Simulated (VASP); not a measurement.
# Ge in VASP: notebook

Runs on Ge. Level: r2SCAN. Tasks: single point.

Program: VASP 6.6.1. These are calculated values, not measurements. Logs are shortened: lines on timing, memory, paths and dates and some standing lists are left out, and cuts for length are marked.

## Step 1: The cell of the first run

The cell holds a slab with vacuum, 6 atoms: a = 4.012 Å, b = 4.012 Å, c = 23.371 Å, α = 90.00°, β = 90.00°, γ = 120.00°.

## Step 2: Single point, r2SCAN

The input, POSCAR:

```
Ge
1.0
    4.0122815125      0.0000000000      0.0000000000
   -2.0061407562      3.4747377169      0.0000000000
    0.0000000000      0.0000000000     23.3710000000
Ge
6
Direct
    0.0000000000      0.0000000000      0.3408925620
    0.3333333333      0.6666666667      0.3735643114
    0.3333333333      0.6666666667      0.4829188072
    0.6666666667      0.3333333333      0.5170811294
    0.6666666667      0.3333333333      0.6264357231
    0.0000000000      0.0000000000      0.6591074652
```

The input, INCAR.step1:

```
  ALGO = Normal
  DIPOL = 0.5 0.5 0.500
  EDIFF = 1E-5
  EFIELD = -0.5
  ENCUT = 450
  GGA = PE
  GGA_COMPAT = F
  IDIPOL = 3
  ISMEAR = -1
  LASPH = T
  LCHARG = F
  LDIPOL = T
  LREAL = F
  LWAVE = T
  NBANDS = 51
  NELM = 120
  NELMDL = -8
  PREC = Accurate
  SIGMA = 0.02
```

The input, INCAR.step2:

```
  ALGO = Normal
  DIPOL = 0.5 0.5 0.500
  EDIFF = 1E-6
  EFIELD = -0.5
  ENCUT = 450
  GGA_COMPAT = F
  IDIPOL = 3
  ISIF = 2
  ISMEAR = -1
  ISTART = 1
  LASPH = T
  LCHARG = F
  LDIPOL = T
  LMIXTAU = T
  LREAL = F
  LWAVE = F
  METAGGA = R2SCAN
  NBANDS = 51
  NELM = 120
  PREC = Accurate
  SIGMA = 0.02
```

The input, KPOINTS:

```
k-points
0
Gamma
  9 9 1
```

Potentials or basis: VASP PAW PBE potentials, release 64 (Ge_d).

On the command line:

```console
$ cat potpaw_PBE.64/Ge_d/POTCAR > POTCAR
$ cp INCAR.step1 INCAR
$ mpirun -np 1 vasp_std > vasp.out
$ cp INCAR.step2 INCAR
$ mpirun -np 1 vasp_std > vasp.out
```

OUTCAR:

```text
EDIFF = 1E-6
   ENCUT = 450
   ISIF = 2
   ISMEAR = -1
   ISTART = 1
   LASPH = T
   LREAL = F
   METAGGA = R2SCAN
   NELM = 120
   PREC = Accurate

 ion  position               nearest neighbor table
   1  0.000  0.000  0.341-   2 2.44   2 2.44   2 2.44
   2  0.333  0.667  0.374-   1 2.44   1 2.44   1 2.44   3 2.56
   3  0.333  0.667  0.483-   4 2.45   4 2.45   4 2.45   2 2.56
   4  0.667  0.333  0.517-   3 2.45   3 2.45   3 2.45   5 2.56
   5  0.667  0.333  0.626-   6 2.44   6 2.44   6 2.44   4 2.56
   6  0.000  0.000  0.659-   5 2.44   5 2.44   5 2.44

  LATTYP: Found a hexagonal cell.
 ALAT       =     4.0122815125
 C/A-ratio  =     5.8248654605

  Lattice vectors:

 A1 = (   4.0122815125,   0.0000000000,   0.0000000000)
 A2 = (  -2.0061407562,   3.4747377169,   0.0000000000)
 A3 = (   0.0000000000,   0.0000000000,  23.3710000000)

Analysis of symmetry for initial positions (statically):
=====================================================================
 Subroutine PRICEL returns:
 Original cell was already a primitive cell.

 Routine SETGRP: Setting up the symmetry group for a
 hexagonal supercell.

 Subroutine GETGRP returns: Found 12 space group operations
 (whereof 12 operations were pure point group operations)
 out of a pool of 24 trial point group operations.

The static configuration has the point symmetry D_3d.

Analysis of symmetry for dynamics (positions and initial velocities):
=====================================================================
 An external electric field (EFIELD) may reduce the allowed symmetry operations
 Subroutine PRICEL returns:
 Original cell was already a primitive cell.

 Routine SETGRP: Setting up the symmetry group for a
 hexagonal supercell.

 Subroutine GETGRP returns: Found  6 space group operations
 (whereof  6 operations were pure point group operations)
 out of a pool of 24 trial point group operations.

The dynamic configuration has the point symmetry C_3v.

 Subroutine INISYM returns: Found  6 space group operations
 (whereof  6 operations are pure point group operations),
 and found     1 'primitive' translations

----------------------------------------------------------------------------------------

                                     Primitive cell

  volume of cell :     325.8297

[... 89 lines left out ...]
   ISIF   =      2    stress and relaxation
   ISYM   =      2    0-nonsym 1-usesym 2-fastsym
   POTIM  = 0.5000    time-step for ionic-motion
   TEBEG  =    0.0;   TEEND  =   0.0 temperature during run
   PSTRESS=    0.0 pullay stress
   NELECT =      84.0000    total number of electrons
   NUPDOWN=      -1.0000    fix difference up-down
   EMIN   =  10.00;   EMAX   =-10.00  energy-range for DOS
   EFERMI =   0.00;   METHOD = LEGACY
   ISMEAR =    -1;   SIGMA  =   0.02  broadening in eV -4-tet -1-fermi 0-gaus
   EFERMI_NEDOS =   21; number of points for ismear=-14 and -15
   IALGO  =     38    algorithm
   IMIX   =      4    mixing-type and parameters
     AMIX     =   0.40;   BMIX     =  1.00
     AMIX_MAG =   1.60;   BMIX_MAG =  1.00
  volume/ion in A,a.u.               =      54.30       366.47
  Fermi-wavevector in a.u.,A,eV,Ry     =   1.041928  1.968958 14.770673  1.085614
  Thomas-Fermi vector in A             =   2.176570
   LORBIT       =      0    0 simple, 1 ext, 2 COOP (PROOUT), +10 PAW based schemes
   METAGGA = R2SCAN    functional components
   LHFCALC =     F    Hartree Fock is set to
   AEXX    =    0.0000 exact exchange contribution
   IVDW    =     0    specifies the selected vdW correction
   LEPSILON=     F    determine dielectric tensor
   LRPA    =     F    only Hartree local field effects (RPA)
 non-spin polarized calculation
  energy-cutoff  :      450.00
  volume of cell :      325.83
 maximum number of plane-waves:      7091
 NGX is ok and might be reduce to    28

 number of electron      84.0000018 magnetization

 dipolmoment           0.000000      0.000000     -0.403136 electrons x Angstroem

 Free energy of the ion-electron system (eV)
  ---------------------------------------------------
  ext. energy  EPLUGINS =         0.00000000
  ---------------------------------------------------
  free energy    TOTEN  =       -81.21123339 eV

  energy without entropy =      -81.20607117  energy(sigma->0) =      -81.20865228

 E-fermi :  -0.9690     XC(G=0):  -5.0517

 val. band max:       -0.9967391895   @ k =   0.2222   0.2222   0.0000
 cond. band min:      -0.9666118184   @ k =   0.0000   0.0000   0.0000
 fundamental gap:      0.0301273711
 Fermi energy:        -0.9689745256

 k-point     1 :       0.0000    0.0000    0.0000
  band No.  band energies     occupation
      1     -26.2295      2.00000
      2     -26.2295      2.00000
      3     -26.1925      2.00000
      4     -26.1660      2.00000
      5     -26.1660      2.00000
      6     -26.1562      2.00000
[... 637 lines left out ...]
     50       5.7001      0.00000
     51       5.7127      0.00000

------------------------ aborting loop because EDIFF is reached ----------------------------------------

 vacuum level on the upper side and lower side of the slab       (xc-potential included)         3.152        -3.144

  FORCE on cell =-STRESS in cart. coord.  units (eV):
  Direction    XX          YY          ZZ          XY          YZ          ZX
  --------------------------------------------------------------------------------------
  -------------------------------------------------------------------------------------
  Total       -0.3438159     -0.3438159     -0.3372344     -0.0000000      0.0000000      0.0000000
  in kB       -1.6906194     -1.6906194     -1.6582566     -0.0000000      0.0000000      0.0000000
  external PRESSURE =      -1.6798318 kB  Pullay stress =       0.0000000 kB

 VOLUME and BASIS-vectors are now :
 -----------------------------------------------------------------------------
  energy-cutoff  :      450.00
  volume of cell :      325.83
      direct lattice vectors                 reciprocal lattice vectors
     4.012281513  0.000000000  0.000000000     0.249234755  0.143895753  0.000000000
    -2.006140756  3.474737717  0.000000000     0.000000000  0.287791506  0.000000000
     0.000000000  0.000000000 23.371000000     0.000000000  0.000000000  0.042788071

 POSITION                                       TOTAL-FORCE (eV/Angst)
 -----------------------------------------------------------------------------------
      0.00000      0.00000      7.96700        -0.000000      0.000000     -0.063557
     -0.00000      2.31649      8.73057         0.000000     -0.000000      0.071793
     -0.00000      2.31649     11.28630        -0.000000      0.000000     -0.007277
      2.00614      1.15825     12.08470         0.000000     -0.000000     -0.001292
      2.00614      1.15825     14.64043        -0.000000      0.000000      0.023085
      0.00000      0.00000     15.40400        -0.000000      0.000000     -0.022751
 -----------------------------------------------------------------------------------
    total drift:                                0.000000      0.000000     -0.000972

  FREE ENERGIE OF THE ION-ELECTRON SYSTEM (eV)
  ---------------------------------------------------
  free  energy   TOTEN  =       -81.2112333946 eV

  energy  without entropy=      -81.2060711655  energy(sigma->0) =      -81.20865228

 vacuum level on the upper side and lower side of the slab         6.964         0.799
```

OSZICAR.step1:

```text
N       E                     dE             d eps       ncg     rms          rms(c)
DAV:   1     0.814315258461E+03    0.81432E+03   -0.41764E+04  1495   0.294E+03
DAV:   2     0.133649519163E+03   -0.68067E+03   -0.66269E+03  1248   0.756E+02
DAV:   3    -0.161325515466E+02   -0.14978E+03   -0.14781E+03  1586   0.231E+02
DAV:   4    -0.281235430412E+02   -0.11991E+02   -0.11884E+02  1402   0.771E+01
[... 19 lines left out ...]
DAV:  24    -0.253996142816E+02   -0.39962E-04   -0.46642E-05   864   0.844E-02    0.263E-03
DAV:  25    -0.253996555688E+02   -0.41287E-04   -0.83197E-06   828   0.582E-02    0.175E-03
DAV:  26    -0.253997004502E+02   -0.44881E-04   -0.93673E-06   846   0.427E-02    0.354E-03
DAV:  27    -0.253997183670E+02   -0.17917E-04   -0.70445E-06   852   0.388E-02    0.122E-03
DAV:  28    -0.253997244202E+02   -0.60532E-05   -0.25385E-06   839   0.182E-02
   1 F= -.25399724E+02 E0= -.25397150E+02  d E =-.514979E-02
```

Wall time 33 min (1 thread of Oxide Virtual Turin-like, shared host); peak memory 0.4 GiB.

What came out:

* Free energy: -81.2112 eV
* Largest force: 0.072 eV/Å
* Band gap on the k mesh: 0.03 eV (least direct gap 0.20 eV)

Forces on the atoms (eV/Å):
```
Ge   0.000  0.000 -0.064
Ge   0.000  0.000  0.072
Ge   0.000  0.000 -0.007
Ge   0.000  0.000 -0.001
Ge   0.000  0.000  0.023
Ge   0.000  0.000 -0.023
```

Levels at points of the mesh, in eV from the valence-band top:
```
           k point  band 38  band 39  band 40  band 41  band 42  band 43  band 44  band 45  band 46  band 47
(0.00, 0.00, 0.00)    -0.94    -0.45    -0.45     0.00     0.00     0.82     1.09     1.48     1.59     3.32
```

Caveat: the smearing spreads over this small gap; the PAW data sets were made with another functional, which shifts forces and pressure a little.

## Step 3: Single point, r2SCAN

POSCAR is that of step 2.

The input, INCAR.step1:

```
PREC = Accurate
ENCUT = 450
ISMEAR = -1
SIGMA = 0.02
LREAL = F
LASPH = T
NELM = 120
NBANDS = 51
GGA = PE
ALGO = Normal
EDIFF = 1E-5
LWAVE = T
LCHARG = F
GGA_COMPAT = F
NELMDL = -8
```

The input, INCAR.step2:

```
PREC = Accurate
ENCUT = 450
EDIFF = 1E-6
ISMEAR = -1
SIGMA = 0.02
LREAL = F
LASPH = T
NELM = 120
ALGO = Normal
ISIF = 2
LWAVE = F
LCHARG = F
METAGGA = R2SCAN
LMIXTAU = T
NBANDS = 51
ISTART = 1
GGA_COMPAT = F
```

The input, KPOINTS:

```
Automatic mesh
0
Gamma
  9 9 1
```

Potentials or basis: VASP PAW PBE potentials, release 64 (Ge_d).

On the command line:

```console
$ cat potpaw_PBE.64/Ge_d/POTCAR > POTCAR
$ cp INCAR.step1 INCAR
$ mpirun -np 1 vasp_std > vasp.out
$ cp INCAR.step2 INCAR
$ mpirun -np 1 vasp_std > vasp.out
```

Run time: 36 min. Hardware: 1 thread of Oxide Virtual Turin-like, shared host; peak memory 0.4 GiB.

Results (log left out):

* Free energy: -81.1105 eV
* Largest force: 0.024 eV/Å
* Band gap on the k mesh: 0.03 eV (least direct gap 0.20 eV)

Forces on the atoms (eV/Å):
```
Ge   0.000  0.000 -0.012
Ge   0.000  0.000  0.024
Ge   0.000  0.000 -0.002
Ge   0.000  0.000  0.002
Ge   0.000  0.000 -0.024
Ge   0.000  0.000  0.012
```

Levels at points of the mesh, in eV from the valence-band top:
| k point | band 39 | band 40 | band 41 | band 42 | band 43 | band 44 | band 45 | band 46 |
| --- | --- | --- | --- | --- | --- | --- | --- | --- |
| (0.00, 0.00, 0.00) | -0.45 | -0.45 | 0.00 | 0.00 | 0.83 | 1.09 | 1.52 | 1.57 |

Caveat: the smearing spreads over this small gap; there is no dipole correction, which matters where the two faces differ; the PAW data sets were made with another functional, which shifts forces and pressure a little.
